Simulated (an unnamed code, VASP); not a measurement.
One calculation of HfSiO4, two programs

Contents of INCAR:

```
PREC = Accurate ; ENCUT = 600
EDIFF = 1E-6 ; ISMEAR = 0
SIGMA = 0.1 ; LREAL = F
LASPH = T ; NELM = 60
ALGO = Normal ; ISIF = 3
LWAVE = F ; LCHARG = F
GGA = PE ; IBRION = 2
NSW = 90 ; EDIFFG = -0.04
```

The input KPOINTS:

```
Automatic mesh
0
Gamma
  4 4 4
```

POSCAR

```
HfSiO4
1.0
   -3.2862501100      3.2862501100      2.9816000500
    3.2862501100     -3.2862501100      2.9816000500
    3.2862501100      3.2862501100     -2.9816000500
Hf Si O
2 2 8
Direct
    0.7500000000      0.2500000000      0.5000000000
    0.0000000000      0.0000000000      0.0000000000
    0.2500000000      0.7500000000      0.5000000000
    0.5000000000      0.5000000000      0.0000000000
    0.1353000000      0.3197999800      0.8155000100
    0.0697999800      0.7542999700      0.6844999900
    0.5042999700      0.3197999800      0.1844999900
    0.0697999800      0.3853000000      0.3155000100
    0.6147000000      0.9302000200      0.6844999900
    0.6802000200      0.8647000000      0.1844999900
    0.2457000300      0.9302000200      0.3155000100
    0.6802000200      0.4957000300      0.8155000100
```

Input for the unnamed code:

```yaml
crystal:
  lattice:
    - [-3.28625011, 3.28625011, 2.98160005]
    - [3.28625011, -3.28625011, 2.98160005]
    - [3.28625011, 3.28625011, -2.98160005]
  atoms:
    - { symbol: Hf, position: [0.75, 0.25, 0.5] }
    - { symbol: Hf, position: [0.0, 0.0, 0.0] }
    - { symbol: Si, position: [0.25, 0.75, 0.5] }
    - { symbol: Si, position: [0.5, 0.5, 0.0] }
    - { symbol: O, position: [0.1353, 0.31979998, 0.81550001] }
    - { symbol: O, position: [0.06979998, 0.75429997, 0.68449999] }
    - { symbol: O, position: [0.50429997, 0.31979998, 0.18449999] }
    - { symbol: O, position: [0.06979998, 0.3853, 0.31550001] }
    - { symbol: O, position: [0.6147, 0.93020002, 0.68449999] }
    - { symbol: O, position: [0.68020002, 0.8647, 0.18449999] }
    - { symbol: O, position: [0.24570003, 0.93020002, 0.31550001] }
    - { symbol: O, position: [0.68020002, 0.49570003, 0.81550001] }
basis:
  ecutwfc: 420
kpoints:
  mp_grid: { grid: [4, 4, 4] }
hamiltonian:
  xc: pbe
scf:
  occupations: { method: gaussian, width: 0.1 }
  lower_state_search: "off"
output:
  forces: true
  stress: true
  eigenvalues: true
relax:
  adjacent_minimum: "off"
  f_tol: 0.04
  max_steps: 70
  cell: { stress_tol: 0.4 }
```

Alike in both runs: task relaxation of cell and atoms; functional PBE; k mesh 4 × 4 × 4; occupations gaussian, width 0.1 eV; no spin polarisation.

|  | VASP | unnamed code |
| --- | --- | --- |
| version | VASP 6.6.1 | unnamed code |
| potentials or method | VASP PAW PBE potentials, release 64 (Hf_pv, Si, O) | scalar-relativistic, plane waves, PAW |
| plane-wave cutoff (eV) | 600 | 420 |
| valence electrons in the cell | 76 | 108 |

|  | VASP | unnamed code | unnamed code less VASP |
| --- | --- | --- | --- |
| gap on the k mesh at the Fermi level, each at its own relaxed structure (eV) | 5.34 | 5.33 | -0.014 |
| relaxed volume (Å³/atom) | 10.96 | 11.06 | +0.107 |
| relaxed length of the cell vector where the two differ most in proportion (Å) | 5.560 | 5.578 | +0.0187 |

VASP's potentials hold 76 valence electrons a cell and the unnamed code's 108, so a difference there can come from the potentials and not from the codes.

Spin-orbit coupling is off throughout.

Run times:

- unnamed code: 88 s of wall time on 1 thread of an Intel Xeon at 2.7 GHz, started by `dft run input.yaml --threads 1 --pin off --max-ram 2560MiB --backend cpu --events-out ev --progress --plain --runs-dir out`.

Each time is that of a single run on a host shared with other jobs, which can slow it. The unnamed code's time covers its whole relaxation, of 7 steps. The unnamed code was a development build.
